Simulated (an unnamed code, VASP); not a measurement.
## One calculation of Ge, two programs

Contents of POSCAR:

```
Ge
1.0
    3.7600493874      0.0000000000      0.0000000000
   -1.8800246937      3.2562982890      0.0000000000
    0.0000000000      0.0000000000      7.4560667102
Ge
4
Direct
    0.6666666667      0.3333333333      0.0629814343
    0.3333333333      0.6666666667      0.5629814343
    0.6666666667      0.3333333333      0.4370185657
    0.3333333333      0.6666666667      0.9370185657
```

Contents of INCAR.step1:

```
SYSTEM = Ge
  PREC = Accurate
  ENCUT = 520
  ISMEAR = 0
  SIGMA = 0.03
  LREAL = .False.
  LASPH = .True.
  NELM = 60
  NBANDS = 36
  GGA = PE
  ALGO = Normal
  EDIFF = 1E-4
  LWAVE = .True.
  LCHARG = .False.
```

INCAR.step2

```
SYSTEM = Ge
  PREC = Accurate
  ENCUT = 520
  EDIFF = 1E-6
  ISMEAR = 0
  SIGMA = 0.03
  LREAL = .False.
  LASPH = .True.
  NELM = 60
  ALGO = Normal
  ISIF = 2
  LWAVE = .False.
  LCHARG = .False.
  METAGGA = R2SCAN
  LMIXTAU = .True.
  NBANDS = 36
  ISTART = 1
```

File KPOINTS:

```
Automatic mesh
0
Gamma
  12 12 6
  0 0 0
```

Input for the unnamed code:

```yaml
crystal:
  lattice:
    - [3.7600493874, 0.0, 0.0]
    - [-1.8800246937, 3.256298289, 0.0]
    - [0.0, 0.0, 7.4560667102]
  atoms:
    - { symbol: Ge, position: [0.6666666667, 0.3333333333, 0.0629814343] }
    - { symbol: Ge, position: [0.3333333333, 0.6666666667, 0.5629814343] }
    - { symbol: Ge, position: [0.6666666667, 0.3333333333, 0.4370185657] }
    - { symbol: Ge, position: [0.3333333333, 0.6666666667, 0.9370185657] }
basis:
  ecutwfc: 500
kpoints:
  mp_grid: { grid: [12, 12, 6] }
hamiltonian:
  xc: r2scan
scf:
  occupations: { method: gaussian, width: 0.03 }
output:
  forces: true
  stress: true
  eigenvalues: true
```

Alike in both runs: task single point; functional r2SCAN; k mesh 12 × 12 × 6; occupations gaussian, width 0.03 eV; no spin polarisation.

```csv
,VASP,unnamed code
version,VASP 6.6.1,unnamed code
potentials or method,"VASP PAW PBE potentials, release 64 (Ge_d)","scalar-relativistic, plane waves, PAW"
plane-wave cutoff (eV),520,500
valence electrons in the cell,56,56
```

VASP gave:

| Item | Value |
| --- | --- |
| gap on the k mesh at the Fermi level (eV) | none |
| pressure (GPa) | 3.9 |
| traceless stress, the component that is largest in VASP (GPa) | -15.90 |
| rms of the force components (eV/Å) | 0.478 |

**Question.** What did the unnamed code give for the same quantities?

**Answer.** gap on the k mesh at the Fermi level (eV): none; pressure (GPa): 3.8; traceless stress, the component that is largest in VASP (GPa): -15.88; rms of the force components (eV/Å): 0.465.

VASP's potentials were made for PBE, not for r2SCAN. Atom by atom the forces differ by 0.013 eV/Å (rms over components). A gap of «none» marks a metal or a gap that the smearing closes.

How long it took:

|  | unnamed code | VASP |
| --- | --- | --- |
| wall time | 26 s | not given |
| run on | 1 thread | 1 core |
| processor | Arm Neoverse V1 | AMD EPYC 9R45 (Zen 5) |
| launch command | `dft run input.yaml --threads 1 --pin off --max-ram 2560MiB --backend cpu --events-out ev --progress --plain --runs-dir out` | `mpirun -np 1 vasp_std > vasp.out` |

Each time is that of a single run on a host shared with other jobs, which can slow it. A run may also have computed things that aren't shown. The unnamed code was a development build.
